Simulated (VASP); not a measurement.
Here is a VASP 6.6.1 calculation.

The input INCAR:

```
  PREC = Accurate
  ENCUT = 520
  EDIFF = 1E-6
  ISMEAR = -1
  SIGMA = 0.03
  LREAL = F
  LASPH = T
  NELM = 60
  ALGO = Normal
  ISIF = 2
  LWAVE = F
  LCHARG = F
  GGA = PE
  NBANDS = 33
```

Contents of KPOINTS:

```
regular mesh
0
Gamma
  5 5 8
```

Contents of POSCAR:

```
TaN
1.0
    5.2193379999      0.0000000000      0.0000000000
   -2.6096690000      4.5200792989      0.0000000000
    0.0000000000      0.0000000000      2.9272588394
Ta N
3 3
Direct
    0.0000000000      0.0000000000      0.0000000000
    0.3333333333      0.6666666667      0.5000000000
    0.6666666667      0.3333333333      0.5000000000
    0.5000000000      0.0000000000      0.0000000000
    0.5000000000      0.5000000000      0.0000000000
    0.0000000000      0.5000000000      0.0000000000
```

Potentials or basis: VASP PAW PBE potentials, release 64 (Ta_pv, N).

Launch:

```bash
$ cat potpaw_PBE.64/Ta_pv/POTCAR potpaw_PBE.64/N/POTCAR > POTCAR
$ mpirun -np 1 vasp_std > vasp.out
```

**Question.** What does it give for the band gap on the k mesh?

**Answer.** Zero (bands 24 and 25 overlap by 2.07 eV).

**Question.** Estimate the pressure.

**Answer.** 4.6 GPa.

Stress tensor (GPa, compression positive):
```
4.92 0.00 0.00
0.00 4.92 0.00
0.00 0.00 3.87
```

Caveat: the cell stands under pressure; spin-orbit coupling is left out, which moves the levels of the heavy elements.

The PBE single point behind this (6 atoms in its input) took 50 s (wall time) on one MPI rank of Intel Xeon Platinum 8259CL (Skylake/Cascade Lake). The host was shared, so the time is rough.
